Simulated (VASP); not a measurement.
Input of a VASP 6.6.1 run:

Contents of INCAR:

```
SYSTEM = HPt3
  PREC = Accurate
  ENCUT = 520
  EDIFF = 1E-7
  ISMEAR = 0
  SIGMA = 0.1
  LREAL = .False.
  LASPH = .True.
  NELM = 60
  ALGO = Normal
  ISIF = 2
  LWAVE = .False.
  LCHARG = .False.
  LDIPOL = .True.
  IDIPOL = 3
  DIPOL = 0.5 0.5 0.346
  GGA = PS
  IBRION = 2
  NSW = 36
  EDIFFG = -0.025
```

KPOINTS

```
Automatic mesh
0
Gamma
  12 12 1
  0 0 0
```

POSCAR

```
HPt3
1.0
    2.7704873139      0.0000000000      0.0000000000
   -1.3852436569      2.3993123947      0.0000000000
    0.0000000000      0.0000000000     20.0517698534
Pt H
3 1
Selective dynamics
Direct
    0.6666666667      0.3333333333      0.1994836381  F F F
    0.3333333333      0.6666666667      0.3129860846  F F F
    0.0000000000      0.0000000000      0.4264845406  F F F
    0.3333333333      0.6666666667      0.4454805238  F F T
```

Potentials or basis: VASP PAW PBE potentials, release 64 (Pt, H).

The run is started by

```bash
$ cat potpaw_PBE.64/Pt/POTCAR potpaw_PBE.64/H/POTCAR > POTCAR
$ mpirun -np 1 vasp_std > vasp.out
```

(1) Predict the energy gained by relaxing.

(2) Predict the band gap on the k mesh.

## Answers

(1) 175.0 meV/atom.

(2) zero (an odd number of electrons rules out a gap without spin polarisation).

Caveat: the highest band is partly filled, so the run has too few bands; spin-orbit coupling is left out, which moves the levels of the heavy elements.

Time and hardware: the PBEsol relaxation behind this (4 atoms in its input) took 4 min (wall time) on one MPI rank of Intel Xeon Platinum 8488C (Sapphire Rapids). The host was shared with other jobs.
